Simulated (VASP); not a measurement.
Write the native input for VASP 6.6.1 that does the following.

* Task: relaxation of cell and atoms
* Functional: PBE
* Dispersion: D3(BJ)
* Potentials or basis: VASP PAW PBE potentials, release 64 (In_d, Se)
* Cutoff: 600 eV
* k mesh: 6 × 6 × 6
* Occupations: gaussian, width 0.02 eV
* Spin: no spin polarisation
* Dipole correction: no
* Further INCAR settings: ALGO = Normal; EDIFF = 1e-07; IBRION = 2; EDIFFG = -0.02; NSW = 90; ISIF = 3

The structure of InSe lies in POSCAR:

```
InSe
1.0
    5.9387023489     -2.0665437036      0.0095548172
    5.9387023489      2.0665437036      0.0095548172
   -1.6116724377      0.0000000000      4.2141454426
In Se
2 2
Direct
    0.8842567041      0.8842567041      0.0160167346
    0.1157432959      0.1157432959      0.9839832654
    0.6524176479      0.6524176479      0.6335442736
    0.3475823521      0.3475823521      0.3664557264
```

The input as run:

INCAR

```
ALGO = Normal ; EDIFF = 1E-7
EDIFFG = -0.02 ; ENCUT = 600
GGA = PE ; IBRION = 2
ISIF = 3 ; ISMEAR = 0
IVDW = 12 ; LASPH = T
LCHARG = F ; LREAL = F
LWAVE = F ; NELM = 60
NSW = 90 ; PREC = Accurate
SIGMA = 0.02
```

KPOINTS

```
k-points
0
Gamma
  6 6 6
```

Potentials or basis: VASP PAW PBE potentials, release 64 (In_d, Se).

Run with:

```bash
$ cat potpaw_PBE.64/In_d/POTCAR potpaw_PBE.64/Se/POTCAR > POTCAR
$ mpirun -np 1 vasp_std > vasp.out
```

Results of the run:

| Quantity | Value |
| --- | --- |
| Relaxed volume | 25.88 Å³/atom |
| Relaxed cell | a = 6.300 Å, b = 6.300 Å, c = 4.498 Å, α = 109.59°, β = 109.59°, γ = 38.32° |
| Space group after relaxing (to 0.1 Å) | C2/m (No. 12) |
| Energy gained by relaxing | 0.2 meV/atom |
| Ionic steps | 4 |
| Pressure after relaxing | 0.0 GPa |
| Largest force after relaxing | 0.013 eV/Å |
| Band gap on the k mesh | 0.67 eV (least direct gap 1.08 eV) |
| Dispersion energy per atom | -0.344 eV |

Caveat: spin-orbit coupling is left out, which moves the levels of the heavy elements.

Run time: 4.8 min on 1 thread of Intel(R) Xeon(R) 6975P-C (Granite Rapids) (shared host), peak memory 0.43 GiB.
